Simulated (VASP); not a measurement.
Here is a VASP 6.6.1 calculation.

The input INCAR:

```
SYSTEM = Ag
ALGO = Normal
EDIFF = 1E-6
ENCUT = 500
GGA = PS
GGA_COMPAT = .FALSE.
ISIF = 2
ISMEAR = -1
LASPH = .TRUE.
LCHARG = .TRUE.
LELF = .TRUE.
LREAL = .FALSE.
LVHAR = .TRUE.
LWAVE = .FALSE.
NBANDS = 12
NELM = 120
PREC = Accurate
SIGMA = 0.05
```

Contents of KPOINTS:

```
k-points
0
G
  17 17 17
  0 0 0
```

POSCAR

```
Ag
1.0
    0.0000000000      1.9689975628      1.9689975628
    1.9689975628      0.0000000000      1.9689975628
    1.9689975628      1.9689975628      0.0000000000
Ag
1
Direct
    0.0000000000      0.0000000000      0.0000000000
```

Potentials or basis: VASP PAW PBE potentials, release 64 (Ag).

The run is started by

```sh
$ cat potpaw_PBE.64/Ag/POTCAR > POTCAR
$ mpirun -np 1 vasp_std > vasp.out
```

Estimate the band gap on the k mesh.

zero (an odd number of electrons rules out a gap without spin polarisation).

What does it give for the pressure?

12.7 GPa.

Caveat: the cell stands under pressure; the PAW data sets were made with another functional, which shifts forces and pressure a little.

Run time: the PBEsol single point behind this took 21 s of wall time on one MPI rank of Intel Xeon (Emerald Rapids). The host was shared, so the time is rough.
